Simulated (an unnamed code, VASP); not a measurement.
## TaN in VASP and in the unnamed code

```
CELL_PARAMETERS angstrom
5.19600 0.00000 0.00000
-2.59800 4.49987 0.00000
0.00000 0.00000 2.91100
ATOMIC_POSITIONS crystal
Ta 0.33333 0.66667 0.50000
Ta 0.66667 0.33333 0.50000
Ta 0.00000 0.00000 0.00000
N 0.39285 0.00000 0.00000
N 0.60715 0.60715 0.00000
N 0.00000 0.39285 0.00000
```

Alike in both runs: task single point; functional PBE; k mesh 4 × 4 × 6; occupations gaussian, width 0.05 eV; collinear spin; Hubbard terms Ta d U = 6.0 eV.

```csv
,VASP,unnamed code
version,VASP 6.6.1,unnamed code
potentials or method,"VASP PAW PBE potentials, release 64 (Ta_sv_GW, N)","scalar-relativistic, plane waves, PAW"
plane-wave cutoff (eV),700,420
valence electrons in the cell,54,54
```

The unnamed code gave:

```
gap on the k mesh at the Fermi level (eV)                     : none
pressure (GPa)                                                : 11.1
traceless stress, the component that is largest in VASP (GPa) : 0.65
rms of the force components (eV/Å)                            : 0.012
net moment per atom (μB)                                      : 0.01
```

Task: What did VASP give for the same quantities?

Result: gap on the k mesh at the Fermi level (eV): none; pressure (GPa): 24.4; traceless stress, the component that is largest in VASP (GPa): 2.50; rms of the force components (eV/Å): 0.184; net moment per atom (μB): 0.00.

The programs project onto different local orbitals, so the same U acts differently, and such runs can settle in different states. Atom by atom the forces differ by 0.196 eV/Å (rms over components). A gap of «none» marks a metal or a gap that the smearing closes. The unnamed code's warnings: filled band counts differ across k points, seeded moment not kept, specified occupation not kept, symmetry narrowed by occupation matrices.

Neither program's run includes spin-orbit coupling.

Time and hardware:

- unnamed code: 17 s of wall time on 4 threads of an Arm Neoverse V2, started by `dft run input.yaml --threads 4 --pin off --max-ram 6144MiB --backend cpu --events-out ev --progress --plain --runs-dir out`.

Each time is that of a single run on a shared host, so it is rough. A run may also have computed things that aren't shown. The unnamed code was a development build.
